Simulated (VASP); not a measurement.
# Co (P6_3/mmc) in VASP: further runs

The runs below take Co through single point, relaxation of cell and atoms, with PBEsol+D3(BJ), revPBE, PBEsol.

All numbers are computed with VASP 6.6.1; they aren't measurements. Logs are shortened: lines on timing, memory, paths and dates and some standing lists are left out, and cuts for length are marked.

### 1 The cell of the first run

Symmetry: P6_3/mmc, No. 194, hexagonal system. Conventional cell: a = 2.471 Å, b = 2.471 Å, c = 8.088 Å, α = 90.00°, β = 90.00°, γ = 120.00°. Co (site symmetry -6m2) has 12 Co at 2.47 Å within 3.3 Å. Within 3.3 Å of Co (site symmetry -3m) lie 12 Co at 2.47 Å.

### 2 Single point, PBEsol+D3(BJ), collinear spin, ferromagnetic start

Input file INCAR:

```
SYSTEM = Co
  PREC = Accurate
  ENCUT = 520
  EDIFF = 1E-6
  ISMEAR = -1
  SIGMA = 0.05
  LREAL = .False.
  LASPH = .True.
  NELM = 150
  ALGO = Normal
  ISIF = 2
  LWAVE = .False.
  LCHARG = .False.
  ISPIN = 2
  MAGMOM = 2 2 2 2
  LORBIT = 11
  LMAXMIX = 4
  GGA = PS
  IVDW = 12
  NBANDS = 30
```

Input file KPOINTS:

```
regular mesh
0
Gamma
  12 12 4
  0 0 0
```

Input file POSCAR:

```
Co
1.0
    2.4705617809      0.0000000000      0.0000000000
   -1.2352808905      2.1395692639      0.0000000000
    0.0000000000      0.0000000000      8.0882338000
Co
4
Direct
    0.6666666667      0.3333333333      0.7500000000
    0.0000000000      0.0000000000      0.5000000000
    0.3333333333      0.6666666667      0.2500000000
    0.0000000000      0.0000000000      0.0000000000
```

Potentials or basis: VASP PAW PBE potentials, release 64 (Co).

Started as:

```sh
$ cat potpaw_PBE.64/Co/POTCAR > POTCAR
$ mpirun -np 1 vasp_std > vasp.out
```

OUTCAR:

```text
SYSTEM = Co
   PREC = Accurate
   ENCUT = 520
   EDIFF = 1E-6
   ISMEAR = -1
   LREAL = .False.
   LASPH = .True.
   NELM = 150
   ISIF = 2
   ISPIN = 2
   LORBIT = 11
   GGA = PS
   IVDW = 12
 IVDW          = 12

 ion  position               nearest neighbor table
   1  0.667  0.333  0.750-   2 2.47   4 2.47   2 2.47   4 2.47   2 2.47   4 2.47
   2  0.000  0.000  0.500-   1 2.47   3 2.47   1 2.47   3 2.47   1 2.47   3 2.47
   3  0.333  0.667  0.250-   2 2.47   4 2.47   2 2.47   4 2.47   2 2.47   4 2.47
   4  0.000  0.000  0.000-   1 2.47   3 2.47   1 2.47   3 2.47   1 2.47   3 2.47

  LATTYP: Found a hexagonal cell.
 ALAT       =     2.4705617809
 C/A-ratio  =     3.2738439745

  Lattice vectors:

 A1 = (   2.4705617809,   0.0000000000,   0.0000000000)
 A2 = (  -1.2352808905,   2.1395692639,   0.0000000000)
 A3 = (   0.0000000000,   0.0000000000,   8.0882338000)

Analysis of symmetry for initial positions (statically):
=====================================================================
 Subroutine PRICEL returns:
 Original cell was already a primitive cell.

 Routine SETGRP: Setting up the symmetry group for a
 hexagonal supercell.

 Subroutine GETGRP returns: Found 24 space group operations
 (whereof 12 operations were pure point group operations)
 out of a pool of 24 trial point group operations.

The static configuration has the point symmetry D_3d.
 The point group associated with its full space group is D_6h.

Analysis of symmetry for dynamics (positions and initial velocities):
=====================================================================
 Subroutine PRICEL returns:
 Original cell was already a primitive cell.

 Routine SETGRP: Setting up the symmetry group for a
 hexagonal supercell.

 Subroutine GETGRP returns: Found 24 space group operations
 (whereof 12 operations were pure point group operations)
 out of a pool of 24 trial point group operations.

The dynamic configuration has the point symmetry D_3d.
 The point group associated with its full space group is D_6h.

Analysis of structural, dynamic, and magnetic symmetry:
=====================================================================
 Subroutine PRICEL returns:
 Original cell was already a primitive cell.

 Routine SETGRP: Setting up the symmetry group for a
 hexagonal supercell.

 Subroutine GETGRP returns: Found 24 space group operations
 (whereof 12 operations were pure point group operations)
 out of a pool of 24 trial point group operations.

The overall configuration has the point symmetry D_3d.
 The point group associated with its full space group is D_6h.

 Subroutine INISYM returns: Found 24 space group operations
 (whereof 12 operations are pure point group operations),
 and found     1 'primitive' translations

----------------------------------------------------------------------------------------

                                     Primitive cell

  volume of cell :      42.7539

  direct lattice vectors                    reciprocal lattice vectors
     2.470561781  0.000000000  0.000000000     0.404766239  0.233691897  0.000000000
    -1.235280890  2.139569264  0.000000000     0.000000000  0.467383794  0.000000000
     0.000000000  0.000000000  8.088233800     0.000000000  0.000000000  0.123636386

  length of vectors
     2.470561781  2.470561781  8.088233800     0.467383794  0.467383794  0.123636386

  position of ions in fractional coordinates (direct lattice)
     0.666666667  0.333333333  0.750000000
     0.000000000  0.000000000  0.500000000
     0.333333333  0.666666667  0.250000000
     0.000000000  0.000000000  0.000000000

  ion indices of the primitive-cell ions
   primitive index   ion index
                 1           1
                 2           2
                 3           3
                 4           4

----------------------------------------------------------------------------------------

 KPOINTS: regular mesh

Automatic generation of k-mesh.
 Grid dimensions read from file:
 generate k-points for:   12   12    4

 Generating k-lattice:

  Cartesian coordinates                     Fractional coordinates (reciprocal lattice)
     0.033730520  0.019474325  0.000000000     0.083333333  0.000000000  0.000000000
     0.000000000  0.038948649  0.000000000     0.000000000  0.083333333  0.000000000
     0.000000000  0.000000000  0.030909097     0.000000000  0.000000000  0.250000000

  Length of vectors
     0.038948649  0.038948649  0.030909097

  Shift w.r.t. Gamma in fractional coordinates (k-lattice)
     0.000000000  0.000000000  0.000000000

 Subroutine IBZKPT returns following result:
 ===========================================

 Found     57 irreducible k-points:

 Following reciprocal coordinates:
            Coordinates               Weight
  0.000000  0.000000  0.000000      1.000000
  0.083333  0.000000  0.000000      6.000000
  0.166667 -0.000000  0.000000      6.000000
  0.250000  0.000000  0.000000      6.000000
  0.333333  0.000000  0.000000      6.000000
  0.416667  0.000000  0.000000      6.000000
[... 16 lines left out ...]
  0.250000  0.000000  0.250000     12.000000
  0.333333  0.000000  0.250000     12.000000
 [... further k-points ...]
   k-points           NKPTS =     57   k-points in BZ     NKDIM =     57   number of bands    NBANDS=     30
   number of dos      NEDOS =    301   number of ions     NIONS =      4
   total plane-waves  NPLWV =  19440
   dimension x,y,z NGX =    18 NGY =   18 NGZ =   60
   dimension x,y,z NGXF=    36 NGYF=   36 NGZF=  120
   ions per type =               4
   NGX,Y,Z   is equivalent  to a cutoff of  12.11, 12.11, 12.33 a.u.
   NGXF,Y,Z  is equivalent  to a cutoff of  24.22, 24.22, 24.66 a.u.
 SYSTEM =  Co
   PREC   = accura    normal or accurate (medium, high low for compatibility)
   ISTART =      0    job   : 0-new  1-cont  2-samecut
   ICHARG =      2    charge: 1-file 2-atom 10-const
   ISPIN  =      2    spin polarized calculation?
   LNONCOLLINEAR =      F non collinear calculations
   LSORBIT =      F    spin-orbit coupling
   LASPH  =      T    aspherical Exc in radial PAW
   ENCUT  =  520.0 eV  38.22 Ry    6.18 a.u.   4.59  4.59 15.04*2*pi/ulx,y,z
   NELM   =    150;   NELMIN=  2; NELMDL= -5     # of ELM steps
   EDIFF  = 0.1E-05   stopping-criterion for ELM
   LREAL  =      F    real-space projection
   EDIFFG = 0.1E-04   stopping-criterion for IOM
   NSW    =      0    number of steps for IOM
   IBRION =     -1    ionic relax: 0-MD 1-quasi-New 2-CG
   NFREE  =      0    steps in history (QN), initial steepest desc. (CG)
   ISIF   =      2    stress and relaxation
   ISYM   =      2    0-nonsym 1-usesym 2-fastsym
   POTIM  = 0.5000    time-step for ionic-motion
   TEBEG  =    0.0;   TEEND  =   0.0 temperature during run
   PSTRESS=    0.0 pullay stress
   NELECT =      36.0000    total number of electrons
   NUPDOWN=      -1.0000    fix difference up-down
   EMIN   =  10.00;   EMAX   =-10.00  energy-range for DOS
   EFERMI =   0.00;   METHOD = LEGACY
   ISMEAR =    -1;   SIGMA  =   0.05  broadening in eV -4-tet -1-fermi 0-gaus
   EFERMI_NEDOS =   21; number of points for ismear=-14 and -15
   IALGO  =     38    algorithm
   IMIX   =      4    mixing-type and parameters
     AMIX     =   0.40;   BMIX     =  1.00
     AMIX_MAG =   1.60;   BMIX_MAG =  1.00
  volume/ion in A,a.u.               =      10.69        72.13
  Fermi-wavevector in a.u.,A,eV,Ry     =   1.545908  2.921343 32.515647  2.389833
  Thomas-Fermi vector in A             =   2.651220
   LORBIT       =     11    0 simple, 1 ext, 2 COOP (PROOUT), +10 PAW based schemes
   GGA     = PS    functional components
   LHFCALC =     F    Hartree Fock is set to
   AEXX    =    0.0000 exact exchange contribution
   IVDW    =    12    specifies the selected vdW correction
   LEPSILON=     F    determine dielectric tensor
   LRPA    =     F    only Hartree local field effects (RPA)
 spin polarized calculation
  energy-cutoff  :      520.00
  volume of cell :       42.75
 maximum number of plane-waves:      1170
   NGX =  9   NGY =  9   NGZ = 31

 number of electron      35.9999991 magnetization       6.5507444

 Free energy of the ion-electron system (eV)
  ---------------------------------------------------
  ext. energy  EPLUGINS =         0.00000000
  ---------------------------------------------------
  free energy    TOTEN  =       -30.88818787 eV

  energy without entropy =      -30.85329373  energy(sigma->0) =      -30.87074080

 E-fermi :  10.3428     XC(G=0): -13.6680

 val. band max:       10.3410309330   @ k =   0.1667   0.0833   0.0000
 cond. band min:      10.3457633987   @ k =   0.0833   0.0833   0.2500
 fundamental gap:      0.0047324657
 Fermi energy:        10.3428384810

 spin component 1

 k-point     1 :       0.0000    0.0000    0.0000
  band No.  band energies     occupation
      1       1.2124      1.00000
      2       3.4330      1.00000
      3       3.4572      1.00000
      4       5.0533      1.00000
      5       7.2717      1.00000
      6       7.3059      1.00000
[... 781 lines left out ...]
     29      25.0647      0.00000
     30      25.9225      0.00000

 [... further k-points ...]

 spin component 2

 k-point     1 :       0.0000    0.0000    0.0000
  band No.  band energies     occupation
      1       1.2952      1.00000
      2       3.5937      1.00000
      3       3.5992      1.00000
      4       6.0024      1.00000
      5       8.6264      1.00000
      6       8.6786      1.00000
[... 781 lines left out ...]
     29      25.4948      0.00000
     30      26.3872      0.00000

 [... further k-points ...]

------------------------ aborting loop because EDIFF is reached ----------------------------------------

 Edisp (eV)   -1.54498

 E8    (eV) :    -1.0227

  FORCE on cell =-STRESS in cart. coord.  units (eV):
  Direction    XX          YY          ZZ          XY          YZ          ZX
  --------------------------------------------------------------------------------------
  -------------------------------------------------------------------------------------
  Total      -2.95667    -2.95667    -3.99285     0.00000    -0.00000     0.00000
  in kB    -110.79959  -110.79959  -149.62977     0.00000    -0.00000     0.00000
  external pressure =     -123.74 kB  Pullay stress =        0.00 kB

 VOLUME and BASIS-vectors are now :
 -----------------------------------------------------------------------------
  energy-cutoff  :      520.00
  volume of cell :       42.75
      direct lattice vectors                 reciprocal lattice vectors
     2.470561781  0.000000000  0.000000000     0.404766239  0.233691897  0.000000000
    -1.235280890  2.139569264  0.000000000     0.000000000  0.467383794  0.000000000
     0.000000000  0.000000000  8.088233800     0.000000000  0.000000000  0.123636386

 POSITION                                       TOTAL-FORCE (eV/Angst)
 -----------------------------------------------------------------------------------
      1.23528      0.71319      6.06618         0.000000      0.000000      0.000000
      0.00000      0.00000      4.04412        -0.000000      0.000000     -0.000000
     -0.00000      1.42638      2.02206        -0.000000      0.000000     -0.000000
      0.00000      0.00000      0.00000        -0.000000      0.000000     -0.000000
 -----------------------------------------------------------------------------------
    total drift:                                0.000000     -0.000000      0.000000

  FREE ENERGIE OF THE ION-ELECTRON SYSTEM (eV)
  ---------------------------------------------------
  free  energy   TOTEN  =       -32.4331635986 eV

  energy  without entropy=      -32.3982694536  energy(sigma->0) =      -32.41571653

 total charge

# of ion       s       p       d       tot
------------------------------------------
    1        0.497   0.542   7.259   8.297
    2        0.498   0.538   7.266   8.302
    3        0.497   0.542   7.259   8.297
    4        0.498   0.538   7.266   8.302
--------------------------------------------------
tot          1.989   2.159  29.050  33.198

 magnetization (x)

# of ion       s       p       d       tot
------------------------------------------
    1       -0.013  -0.048   1.718   1.657
    2       -0.013  -0.045   1.696   1.638
    3       -0.013  -0.048   1.718   1.657
    4       -0.013  -0.045   1.696   1.638
--------------------------------------------------
tot         -0.052  -0.186   6.828   6.590
```

It took 71 s on 1 thread of Intel Xeon 6975P-C (Granite Rapids), shared host; peak memory 0.24 GiB.

Results:

```
Free energy                                           : -32.4332 eV
Pressure                                              : -12.4 GPa
Net moment                                            : 6.55 μB per cell
Site moments                                          : Co +1.66, +1.64 (each value once) μB
Valence electrons inside the program's atomic spheres : Co 8.30
Dispersion energy per atom                            : -0.386 eV
```

Stress tensor (GPa, compression positive):
```
-11.08   0.00   0.00
  0.00 -11.08   0.00
  0.00   0.00 -14.96
```

Caveat: the cell stands under tension; the PAW data sets were made with another functional, which shifts forces and pressure a little.

[end of part 1 of 3]
